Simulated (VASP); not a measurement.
Input of a VASP 6.6.1 run:

Contents of INCAR:

```
PREC = Accurate
ENCUT = 600
EDIFF = 1E-6
ISMEAR = -1
SIGMA = 0.05
LREAL = F
LASPH = T
NELM = 120
ALGO = Normal
ISIF = 2
LWAVE = F
LCHARG = F
GGA = PE
NBANDS = 16
GGA_COMPAT = F
```

KPOINTS

```
Automatic mesh
0
Gamma
  6 6 6
```

Contents of POSCAR:

```
CuI
1.0
    0.0000000000      2.9708700000      3.0315000000
    2.9708700000      0.0000000000      3.0315000000
    2.9708700000      2.9708700000      0.0000000000
Cu I
1 1
Direct
    0.2500000000      0.2500000000      0.2500000000
    0.0000000000      0.0000000000      0.0000000000
```

Potentials or basis: VASP PAW PBE potentials, release 64 (Cu, I).

Run with:

```bash
$ cat potpaw_PBE.64/Cu/POTCAR potpaw_PBE.64/I/POTCAR > POTCAR
$ mpirun -np 1 vasp_std > vasp.out
```

Task: Estimate the band gap on the k mesh.

Result: 1.24 eV.

Task: Estimate the pressure.

Result: 2.1 GPa.

Stress tensor (GPa, compression positive):
```
2.26 0.00 0.00
0.00 2.26 0.00
0.00 0.00 1.91
```

Caveat: spin-orbit coupling is left out, which moves the levels of the heavy elements.

Cost: the PBE single point behind this (2 atoms in its input) took 41 s of wall time on one MPI rank of Intel Xeon Platinum 8375C (Ice Lake). The host was shared with other jobs, which can slow a run.
